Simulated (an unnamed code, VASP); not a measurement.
## Two plane-wave programs on SiMo3

```
Si Mo
1.0
     4.90645    0.00000    0.00000
     0.00000    4.90645    0.00000
     0.00000    0.00000    4.90645
Si Mo
2 6
Direct
  0.50000 0.50000 0.50000
  0.00000 0.00000 0.00000
  0.00000 0.50000 0.25000
  0.00000 0.50000 0.75000
  0.50000 0.75000 0.00000
  0.50000 0.25000 0.00000
  0.75000 0.00000 0.50000
  0.25000 0.00000 0.50000
```

Alike in both runs: functional PBE; k mesh 8 × 8 × 8; occupations gaussian, width 0.1 eV; no spin polarisation.

The unnamed code relaxed the structure, and its values are those at the end. VASP's run is a single point on that final structure, the one shown.

|  | VASP | unnamed code |
| --- | --- | --- |
| version | VASP 6.6.1 | unnamed code |
| potentials or method | VASP PAW PBE potentials, release 64 (Si, Mo_sv) | scalar-relativistic, plane waves, PAW |
| plane-wave cutoff (eV) | 520 | 420 |
| valence electrons in the cell | 92 | 92 |

VASP gave:

```
gap on the k mesh at the Fermi level (eV) : none
pressure (GPa)                            : 0.5
```

Q: Estimate the unnamed code's values.

A: gap on the k mesh at the Fermi level (eV): none; pressure (GPa): 0.0.

A gap of «none» marks a metal or a gap that the smearing closes.

How long it took:

- unnamed code: 39 s of wall time on 2 threads of an Intel Xeon Platinum 8259CL (Skylake/Cascade Lake), started by `dft run input.yaml --threads 2 --pin off --max-ram 5120MiB --backend cpu --events-out ev --progress --plain --runs-dir out`.

Each run was timed once on a host shared with other jobs, which can slow it. The unnamed code's time covers its whole relaxation, of 5 steps. The unnamed code was a development build. These times show the scale of the cost.
